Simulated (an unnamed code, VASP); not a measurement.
One calculation of Hg, two programs

```xyz
1
Lattice="0.0000 2.2344 2.2344 2.2344 0.0000 2.2344 2.2344 2.2344 0.0000" Properties=species:S:1:pos:R:3 pbc="T T T"
Hg    0.0000    0.0000    0.0000
```

Alike in both runs: task single point; functional PBE; k mesh 16 × 16 × 16; occupations gaussian, width 0.1 eV; no spin polarisation.

```csv
,VASP,unnamed code
version,VASP 6.6.1,unnamed code
potentials or method,"VASP PAW PBE potentials, release 64 (Hg)","scalar-relativistic, plane waves, PAW"
plane-wave cutoff (eV),500,420
valence electrons in the cell,12,20
```

```csv
,VASP,unnamed code,unnamed code less VASP
gap on the k mesh at the Fermi level (eV),none,none,-
pressure (GPa),7.7,7.3,-0.45
```

A gap of «none» marks a metal or a gap that the smearing closes. The functional is the same, so the differences come from potentials, cutoffs and numerics. VASP's potentials hold 12 valence electrons a cell and the unnamed code's 20, so a difference there can come from the potentials and not from the codes.

Neither program's run includes spin-orbit coupling.

Run times:

- unnamed code: 7.9 s of wall time on 1 thread (processor not recorded), started by `dft run input.yaml --threads 1 --pin off --max-ram 1331MiB --backend cpu --events-out ev --progress --plain --runs-dir out`.

Each time is that of a single run on a shared host, so it is rough. A time includes anything else that the run computed. The unnamed code was a development build.
